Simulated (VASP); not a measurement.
# BAs (F-43m) in VASP: further runs

BAs is run at these levels: PBE; tasks: single point.

Everything below comes from runs of VASP 6.6.1. Logs are shortened: lines on timing, memory, paths and dates and some standing lists are left out, and cuts for length are marked.

### 1 The cell of the first run

Symmetry: F-43m, No. 216, cubic system. Conventional cell: a = 4.809 Å, b = 4.809 Å, c = 4.809 Å, α = 90.00°, β = 90.00°, γ = 90.00°. B (site symmetry -43m) has 4 As at 2.08 Å within 2.8 Å. As (site symmetry -43m) has 4 B at 2.08 Å within 2.8 Å.

### 2 Single point, PBE

File INCAR:

```
SYSTEM = BAs
PREC = Accurate
ENCUT = 500
EDIFF = 1E-6
ISMEAR = 0
SIGMA = 0.02
LREAL = .False.
LASPH = .True.
NELM = 120
ALGO = Normal
ISIF = 2
LWAVE = .False.
LCHARG = .False.
GGA = PE
NBANDS = 11
GGA_COMPAT = .False.
```

File KPOINTS:

```
regular mesh
0
Gamma
  15 15 15
  0 0 0
```

File POSCAR:

```
BAs
1.0
    0.0000000000      2.4044241988      2.4044241988
    2.4044241988      0.0000000000      2.4044241988
    2.4044241988      2.4044241988      0.0000000000
B As
1 1
Direct
    0.0000000000      0.0000000000      0.0000000000
    0.7500000000      0.7500000000      0.7500000000
```

Potentials or basis: VASP PAW PBE potentials, release 64 (B, As).

Command:

```
$ cat potpaw_PBE.64/B/POTCAR potpaw_PBE.64/As/POTCAR > POTCAR
$ mpirun -np 1 vasp_std > vasp.out
```

OUTCAR:

```text
SYSTEM = BAs
   PREC = Accurate
   ENCUT = 500
   EDIFF = 1E-6
   ISMEAR = 0
   LREAL = .False.
   LASPH = .True.
   NELM = 120
   ISIF = 2
   GGA = PE

 ion  position               nearest neighbor table
   1  0.000  0.000  0.000-   2 2.08   2 2.08   2 2.08   2 2.08
   2  0.750  0.750  0.750-   1 2.08   1 2.08   1 2.08   1 2.08

  LATTYP: Found a face centered cubic cell.
 ALAT       =     4.8088483976

  Lattice vectors:

 A1 = (   0.0000000000,   2.4044241988,   2.4044241988)
 A2 = (   2.4044241988,   0.0000000000,   2.4044241988)
 A3 = (   2.4044241988,   2.4044241988,   0.0000000000)

Analysis of symmetry for initial positions (statically):
=====================================================================
 Subroutine PRICEL returns:
 Original cell was already a primitive cell.

 Routine SETGRP: Setting up the symmetry group for a
 face centered cubic supercell.

 Subroutine GETGRP returns: Found 24 space group operations
 (whereof 24 operations were pure point group operations)
 out of a pool of 48 trial point group operations.

The static configuration has the point symmetry T_d .

Analysis of symmetry for dynamics (positions and initial velocities):
=====================================================================
 Subroutine PRICEL returns:
 Original cell was already a primitive cell.

 Routine SETGRP: Setting up the symmetry group for a
 face centered cubic supercell.

 Subroutine GETGRP returns: Found 24 space group operations
 (whereof 24 operations were pure point group operations)
 out of a pool of 48 trial point group operations.

The dynamic configuration has the point symmetry T_d .

 Subroutine INISYM returns: Found 24 space group operations
 (whereof 24 operations are pure point group operations),
 and found     1 'primitive' translations

----------------------------------------------------------------------------------------

                                     Primitive cell

  volume of cell :      27.8012

  direct lattice vectors                    reciprocal lattice vectors
     0.000000000  2.404424199  2.404424199    -0.207949995  0.207949995  0.207949995
     2.404424199  0.000000000  2.404424199     0.207949995 -0.207949995  0.207949995
     2.404424199  2.404424199  0.000000000     0.207949995  0.207949995 -0.207949995

  length of vectors
     3.400369312  3.400369312  3.400369312     0.360179957  0.360179957  0.360179957

  position of ions in fractional coordinates (direct lattice)
     0.000000000  0.000000000  0.000000000
     0.750000000  0.750000000  0.750000000

  ion indices of the primitive-cell ions
   primitive index   ion index
                 1           1
                 2           2

----------------------------------------------------------------------------------------

 KPOINTS: regular mesh

Automatic generation of k-mesh.
 Grid dimensions read from file:
 generate k-points for:   15   15   15

 Generating k-lattice:

  Cartesian coordinates                     Fractional coordinates (reciprocal lattice)
    -0.013863333  0.013863333  0.013863333     0.066666667  0.000000000  0.000000000
     0.013863333 -0.013863333  0.013863333     0.000000000  0.066666667  0.000000000
     0.013863333  0.013863333 -0.013863333     0.000000000  0.000000000  0.066666667

  Length of vectors
     0.024011997  0.024011997  0.024011997

  Shift w.r.t. Gamma in fractional coordinates (k-lattice)
     0.000000000  0.000000000  0.000000000

 Subroutine IBZKPT returns following result:
 ===========================================

 Found    120 irreducible k-points:

 Following reciprocal coordinates:
            Coordinates               Weight
  0.000000  0.000000  0.000000      1.000000
  0.066667  0.000000  0.000000      8.000000
  0.133333  0.000000  0.000000      8.000000
  0.200000  0.000000  0.000000      8.000000
  0.266667  0.000000  0.000000      8.000000
  0.333333  0.000000  0.000000      8.000000
[... 16 lines left out ...]
  0.133333  0.133333  0.000000      6.000000
  0.200000  0.133333  0.000000     24.000000
 [... further k-points ...]
   k-points           NKPTS =    120   k-points in BZ     NKDIM =    120   number of bands    NBANDS=     11
   number of dos      NEDOS =    301   number of ions     NIONS =      2
   total plane-waves  NPLWV =  21952
   dimension x,y,z NGX =    28 NGY =   28 NGZ =   28
   dimension x,y,z NGXF=    56 NGYF=   56 NGZF=   56
   ions per type =               1   1
   NGX,Y,Z   is equivalent  to a cutoff of  13.69, 13.69, 13.69 a.u.
   NGXF,Y,Z  is equivalent  to a cutoff of  27.38, 27.38, 27.38 a.u.
 SYSTEM =  BAs
   PREC   = accura    normal or accurate (medium, high low for compatibility)
   ISTART =      0    job   : 0-new  1-cont  2-samecut
   ICHARG =      2    charge: 1-file 2-atom 10-const
   ISPIN  =      1    spin polarized calculation?
   LNONCOLLINEAR =      F non collinear calculations
   LSORBIT =      F    spin-orbit coupling
   LASPH  =      T    aspherical Exc in radial PAW
   ENCUT  =  500.0 eV  36.75 Ry    6.06 a.u.   6.20  6.20  6.20*2*pi/ulx,y,z
   NELM   =    120;   NELMIN=  2; NELMDL= -5     # of ELM steps
   EDIFF  = 0.1E-05   stopping-criterion for ELM
   LREAL  =      F    real-space projection
   EDIFFG = 0.1E-04   stopping-criterion for IOM
   NSW    =      0    number of steps for IOM
   IBRION =     -1    ionic relax: 0-MD 1-quasi-New 2-CG
   NFREE  =      0    steps in history (QN), initial steepest desc. (CG)
   ISIF   =      2    stress and relaxation
   ISYM   =      2    0-nonsym 1-usesym 2-fastsym
   POTIM  = 0.5000    time-step for ionic-motion
   TEBEG  =    0.0;   TEEND  =   0.0 temperature during run
   PSTRESS=    0.0 pullay stress
   NELECT =       8.0000    total number of electrons
   NUPDOWN=      -1.0000    fix difference up-down
   EMIN   =  10.00;   EMAX   =-10.00  energy-range for DOS
   EFERMI =   0.00;   METHOD = LEGACY
   ISMEAR =     0;   SIGMA  =   0.02  broadening in eV -4-tet -1-fermi 0-gaus
   EFERMI_NEDOS =   21; number of points for ismear=-14 and -15
   IALGO  =     38    algorithm
   IMIX   =      4    mixing-type and parameters
     AMIX     =   0.40;   BMIX     =  1.00
     AMIX_MAG =   1.60;   BMIX_MAG =  1.00
  volume/ion in A,a.u.               =      13.90        93.81
  Fermi-wavevector in a.u.,A,eV,Ry     =   1.080813  2.042440 15.893726  1.168156
  Thomas-Fermi vector in A             =   2.216813
   LORBIT       =      0    0 simple, 1 ext, 2 COOP (PROOUT), +10 PAW based schemes
   GGA     = PE    functional components
   LHFCALC =     F    Hartree Fock is set to
   AEXX    =    0.0000 exact exchange contribution
   IVDW    =     0    specifies the selected vdW correction
   LEPSILON=     F    determine dielectric tensor
   LRPA    =     F    only Hartree local field effects (RPA)
 non-spin polarized calculation
 Gauss-broadening in eV      SIGMA  =   0.02
  energy-cutoff  :      500.00
  volume of cell :       27.80
 maximum number of plane-waves:       725
 NGX is ok and might be reduce to    28
   NGX = 13   NGY = 13   NGZ = 13

 number of electron       8.0000000 magnetization

 Free energy of the ion-electron system (eV)
  ---------------------------------------------------
  ext. energy  EPLUGINS =         0.00000000
  ---------------------------------------------------
  free energy    TOTEN  =       -11.41353051 eV

  energy without entropy =      -11.41353051  energy(sigma->0) =      -11.41353051

 E-fermi :   5.9949     XC(G=0): -10.4982

 val. band max:        5.9079352223   @ k =   0.0000   0.0000   0.0000
 cond. band min:       7.1039065845   @ k =   0.4000   0.4000   0.0000
 fundamental gap:      1.1959713621
 Fermi energy:         5.9948959235

 k-point     1 :       0.0000    0.0000    0.0000
  band No.  band energies     occupation
      1      -9.3129      2.00000
      2       5.9079      2.00000
      3       5.9079      2.00000
      4       5.9079      2.00000
      5       9.1598      0.00000
      6       9.1598      0.00000
      7       9.1598      0.00000
      8      10.3426      0.00000
      9      15.3950      0.00000
     10      18.7784      0.00000
     11      18.7784      0.00000

 k-point     2 :       0.0667    0.0000    0.0000
  band No.  band energies     occupation
      1      -9.2411      2.00000
      2       5.2013      2.00000
      3       5.7660      2.00000
      4       5.7660      2.00000
      5       9.2685      0.00000
      6       9.3465      0.00000
      7       9.3465      0.00000
      8      10.7758      0.00000
      9      15.6899      0.00000
     10      18.1436      0.00000
     11      18.1436      0.00000

 k-point     3 :       0.1333    0.0000    0.0000
  band No.  band energies     occupation
      1      -9.0272      2.00000
      2       3.7682      2.00000
      3       5.4327      2.00000
      4       5.4327      2.00000
      5       9.2041      0.00000
      6       9.7858      0.00000
      7       9.7858      0.00000
      8      11.8169      0.00000
      9      16.4249      0.00000
     10      17.3956      0.00000
     11      17.3956      0.00000

 k-point     4 :       0.2000    0.0000    0.0000
  band No.  band energies     occupation
      1      -8.6766      2.00000
      2       2.1910      2.00000
      3       5.0500      2.00000
      4       5.0500      2.00000
      5       9.0180      0.00000
      6      10.2549      0.00000
      7      10.2549      0.00000
      8      12.9268      0.00000
      9      17.0215      0.00000
     10      17.0258      0.00000
     11      17.0258      0.00000
[... 239 lines left out ...]
 k-point    22 :      -0.0667    0.0667    0.0000
  band No.  band energies     occupation
      1      -9.1219      2.00000
      2       4.5432      2.00000
      3       5.0887      2.00000
      4       5.7809      2.00000
      5       9.3654      0.00000
      6       9.3800      0.00000
      7       9.8190      0.00000
      8      11.3563      0.00000
      9      16.1447      0.00000
     10      17.1972      0.00000
     11      17.9682      0.00000

 k-point    23 :       0.1333    0.1333    0.0000
  band No.  band energies     occupation
      1      -8.9313      2.00000
      2       4.2846      2.00000
      3       4.6647      2.00000
      4       4.6647      2.00000
      5       8.4096      0.00000
      6      10.8140      0.00000
      7      10.8140      0.00000
      8      11.3849      0.00000
      9      15.8433      0.00000
     10      16.8440      0.00000
     11      19.1982      0.00000

 k-point    24 :       0.2000    0.1333    0.0000
  band No.  band energies     occupation
      1      -8.6725      2.00000
      2       3.1002      2.00000
      3       4.2518      2.00000
      4       4.4494      2.00000
      5       8.4076      0.00000
      6      10.8913      0.00000
      7      11.4245      0.00000
      8      11.9309      0.00000
      9      15.6444      0.00000
     10      17.6247      0.00000
     11      19.0252      0.00000

 [... further k-points ...]

------------------------ aborting loop because EDIFF is reached ----------------------------------------

  FORCE on cell =-STRESS in cart. coord.  units (eV):
  Direction    XX          YY          ZZ          XY          YZ          ZX
  --------------------------------------------------------------------------------------
  -------------------------------------------------------------------------------------
  Total        0.1102263      0.1102263      0.1102263      0.0000000      0.0000000     -0.0000000
  in kB        6.3523253      6.3523253      6.3523253      0.0000000      0.0000000     -0.0000000
  external PRESSURE =       6.3523253 kB  Pullay stress =       0.0000000 kB

 VOLUME and BASIS-vectors are now :
 -----------------------------------------------------------------------------
  energy-cutoff  :      500.00
  volume of cell :       27.80
      direct lattice vectors                 reciprocal lattice vectors
     0.000000000  2.404424199  2.404424199    -0.207949995  0.207949995  0.207949995
     2.404424199  0.000000000  2.404424199     0.207949995 -0.207949995  0.207949995
     2.404424199  2.404424199  0.000000000     0.207949995  0.207949995 -0.207949995

 POSITION                                       TOTAL-FORCE (eV/Angst)
 -----------------------------------------------------------------------------------
      0.00000      0.00000      0.00000         0.000000      0.000000      0.000000
      3.60664      3.60664      3.60664        -0.000000     -0.000000     -0.000000
 -----------------------------------------------------------------------------------
    total drift:                                0.000000      0.000000      0.000000

  FREE ENERGIE OF THE ION-ELECTRON SYSTEM (eV)
  ---------------------------------------------------
  free  energy   TOTEN  =       -11.4135305067 eV

  energy  without entropy=      -11.4135305067  energy(sigma->0) =      -11.41353051
```

It took 50 s on 1 thread of Intel Xeon Platinum 8259CL at 2.50GHz (Skylake/Cascade Lake), shared host; peak memory 0.18 GiB.

What came out:

```yaml
Free_energy: -11.4135 eV
Pressure: 0.6 GPa
Band_gap_on_the_k_mesh: 1.20 eV (least direct gap 3.25 eV)
```

Levels at points of the mesh, in eV from the valence-band top:
| k point | band 1 | band 2 | band 3 | band 4 | band 5 | band 6 | band 7 | band 8 | band 9 |
| --- | --- | --- | --- | --- | --- | --- | --- | --- | --- |
| (0.00, 0.00, 0.00) | -15.22 | 0.00 | 0.00 | 0.00 | 3.25 | 3.25 | 3.25 | 4.43 | 9.49 |

Caveat: an odd mesh through Γ misses points on the zone boundary, where band edges can lie. Expect the measured gap to be larger: semilocal functionals such as PBE lack the derivative discontinuity.

### 3 Single point, PBE

File INCAR:

```
PREC     = Accurate       # precision mode
ENCUT    = 520            # plane-wave cutoff, eV
EDIFF    = 1E-6           # SCF threshold, eV
ISMEAR   = 0              # smearing method
SIGMA    = 0.05           # smearing width, eV
LREAL    = F              # projectors in reciprocal space
LASPH    = T              # aspherical terms in the spheres
NELM     = 100            # most SCF steps
ALGO     = Normal         # electronic algorithm
ISIF     = 2              # what is computed and relaxed
LWAVE    = F              # write WAVECAR
LCHARG   = F              # write CHGCAR
GGA      = PE             # functional
ISYM     = 0            
NBANDS   = 16             # bands
```

File KPOINTS:

```
regular mesh
0
Gamma
  12 12 10
```

File POSCAR:

```
BAs
1.0
    0.0000000000     -2.4044111632     -2.4044111632
   -2.4044111632      0.0000000000     -2.4044111632
    2.4044111632      2.4044111632     -4.8088223264
B As
2 2
Direct
    0.0000000000      0.0000000000      0.0000000000
    0.5000000000      0.5000000000      0.5000000000
    0.3750000000      0.3750000000      0.8750000000
    0.8750000000      0.8750000000      0.3750000000
```

Potentials or basis: VASP PAW PBE potentials, release 64 (B, As).

Command:

```
$ cat potpaw_PBE.64/B/POTCAR potpaw_PBE.64/As/POTCAR > POTCAR
$ mpirun -np 1 vasp_std > vasp.out
```

OUTCAR:

```text
PREC = Accurate
   ENCUT = 520
   EDIFF = 1E-6
   ISMEAR = 0
   LREAL = F
   LASPH = T
   NELM = 100
   ISIF = 2
   GGA = PE
   ISYM = 0

 ion  position               nearest neighbor table
   1  0.000  0.000  0.000-   3 2.08   4 2.08   3 2.08   3 2.08
   2  0.500  0.500  0.500-   3 2.08   4 2.08   4 2.08   4 2.08
   3  0.375  0.375  0.875-   1 2.08   1 2.08   1 2.08   2 2.08
[... 640 lines left out ...]

  FORCE on cell =-STRESS in cart. coord.  units (eV):
  Direction    XX          YY          ZZ          XY          YZ          ZX
  --------------------------------------------------------------------------------------
  -------------------------------------------------------------------------------------
  Total        0.2213903      0.2213903      0.2214560     -0.0001511      0.0000814      0.0000815
  in kB        6.3794469      6.3794473      6.3813394     -0.0043544      0.0023459      0.0023495
  external PRESSURE =       6.3800779 kB  Pullay stress =       0.0000000 kB

 VOLUME and BASIS-vectors are now :
 -----------------------------------------------------------------------------
  energy-cutoff  :      520.00
  volume of cell :       55.60
      direct lattice vectors                 reciprocal lattice vectors
     0.000000000 -2.404411163 -2.404411163     0.103975561 -0.311926684 -0.103975561
    -2.404411163  0.000000000 -2.404411163    -0.311926684  0.103975561 -0.103975561
     2.404411163  2.404411163 -4.808822326     0.103975561  0.103975561 -0.103975561

 POSITION                                       TOTAL-FORCE (eV/Angst)
 -----------------------------------------------------------------------------------
      0.00000      0.00000      0.00000        -0.000050     -0.000051      0.000044
      0.00000      0.00000     -4.80882        -0.000050     -0.000050      0.000044
      1.20221      1.20221     -6.01103         0.000050      0.000050     -0.000044
     -1.20221     -1.20221     -6.01103         0.000050      0.000050     -0.000044
 -----------------------------------------------------------------------------------
    total drift:                               -0.000011     -0.000011      0.000035

  FREE ENERGIE OF THE ION-ELECTRON SYSTEM (eV)
  ---------------------------------------------------
  free  energy   TOTEN  =       -22.8275201322 eV

  energy  without entropy=      -22.8275201321  energy(sigma->0) =      -22.82752013
```

OSZICAR:

```text
N       E                     dE             d eps       ncg     rms          rms(c)
DAV:   1     0.373582419549E+02    0.37358E+02   -0.66980E+03 23168   0.878E+02
DAV:   2    -0.213986849106E+02   -0.58757E+02   -0.53329E+02 32824   0.145E+02
DAV:   3    -0.240173915105E+02   -0.26187E+01   -0.26041E+01 30520   0.297E+01
DAV:   4    -0.240297577177E+02   -0.12366E-01   -0.12365E-01 27432   0.237E+00
DAV:   5    -0.240298141302E+02   -0.56412E-04   -0.56412E-04 29968   0.158E-01    0.678E+00
DAV:   6    -0.229434399908E+02    0.10864E+01   -0.11255E+00 28712   0.682E+00    0.335E+00
DAV:   7    -0.228405270138E+02    0.10291E+00   -0.32823E-01 29480   0.319E+00    0.132E+00
DAV:   8    -0.228270151444E+02    0.13512E-01   -0.29343E-02 25976   0.111E+00    0.175E-01
DAV:   9    -0.228271690532E+02   -0.15391E-03   -0.21750E-03 26688   0.320E-01    0.685E-02
DAV:  10    -0.228274897944E+02   -0.32074E-03   -0.51610E-04 28072   0.127E-01    0.240E-02
DAV:  11    -0.228275207174E+02   -0.30923E-04   -0.37000E-05 29760   0.388E-02    0.139E-02
DAV:  12    -0.228275201322E+02    0.58523E-06   -0.44859E-06 24504   0.121E-02
   1 F= -.22827520E+02 E0= -.22827520E+02  d E =-.205058E-11
```

Wall time 16 min (1 thread of AMD EPYC 7R13, shared host); peak memory 0.62 GiB.

Results:

```
Free energy            : -22.8275 eV
Pressure               : 0.6 GPa
Band gap on the k mesh : 1.20 eV
```
